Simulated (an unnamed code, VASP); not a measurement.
Given: the input of a run of the unnamed code on RuS.

The input input.yaml:

```yaml
crystal:
  lattice:
    - [0.0, 2.54675546, 2.54675546]
    - [2.54675546, 0.0, 2.54675546]
    - [2.54675546, 2.54675546, 0.0]
  atoms:
    - { symbol: Ru, position: [0.5, 0.5, 0.5] }
    - { symbol: S, position: [0.0, 0.0, 0.0] }
kpoints:
  mp_grid: { grid: [9, 9, 9] }
scf:
  occupations: { method: fermi_dirac, width: 0.05 }
hamiltonian:
  xc: pbe
  pseudopotentials: { kind: all_electron, lapw: { basis_error: 0.001 } }
output:
  forces: true
  stress: true
  eigenvalues: true
  populations: true
```

Potentials or basis: all-electron LAPW, scalar-relativistic.

The run is started by

```console
$ dft run input.yaml --threads 1 --pin off --max-ram 3072MiB --backend cpu --events-out ev --progress --plain --runs-dir out
```

Set up the same calculation for VASP 6.6.1. Potentials there: VASP PAW PBE potentials, release 64 (Ru_pv, S).

As run (the cutoff follows the program's own potentials):

Contents of INCAR:

```
SYSTEM = RuS
PREC = Accurate ; ENCUT = 500
EDIFF = 1E-6 ; ISMEAR = -1
SIGMA = 0.05 ; LREAL = .False.
LASPH = .True. ; NELM = 120
ALGO = Normal ; ISIF = 2
LWAVE = .False. ; LCHARG = .False.
GGA = PE ; NBANDS = 17
GGA_COMPAT = .False.
```

The input KPOINTS:

```
regular mesh
0
Gamma
  9 9 9
  0 0 0
```

The input POSCAR:

```
RuS
1.0
    0.0000000000      2.5467554600      2.5467554600
    2.5467554600      0.0000000000      2.5467554600
    2.5467554600      2.5467554600      0.0000000000
Ru S
1 1
Direct
    0.5000000000      0.5000000000      0.5000000000
    0.0000000000      0.0000000000      0.0000000000
```

Potentials or basis: VASP PAW PBE potentials, release 64 (Ru_pv, S).

The run is started by

```bash
$ cat potpaw_PBE.64/Ru_pv/POTCAR potpaw_PBE.64/S/POTCAR > POTCAR
$ mpirun -np 1 vasp_std > vasp.out
```

Both were run:

|  | VASP | unnamed code | unnamed code less VASP |
| --- | --- | --- | --- |
| gap on the k mesh at the Fermi level (eV) | none | none | - |
| pressure (GPa) | -14.4 | -14.3 | +0.11 |

A gap of «none» marks a metal or a gap that the smearing closes. The unnamed code ran all-electron here, and VASP with PAW potentials.

Cost of the runs:

|  | unnamed code | VASP |
| --- | --- | --- |
| wall time | 8.5 s | not given |
| run on | 1 thread | 1 core |
| processor | Arm Neoverse V1 | Intel Xeon 8259CL |
| launch command | `dft run input.yaml --threads 1 --pin off --max-ram 3072MiB --backend cpu --events-out ev --progress --plain --runs-dir out` | `mpirun -np 1 vasp_std > vasp.out` |

Each run was timed once on a host shared with other jobs, which can slow it. A run may also have computed things that aren't shown. The unnamed code was a development build. These times show the scale of the cost.
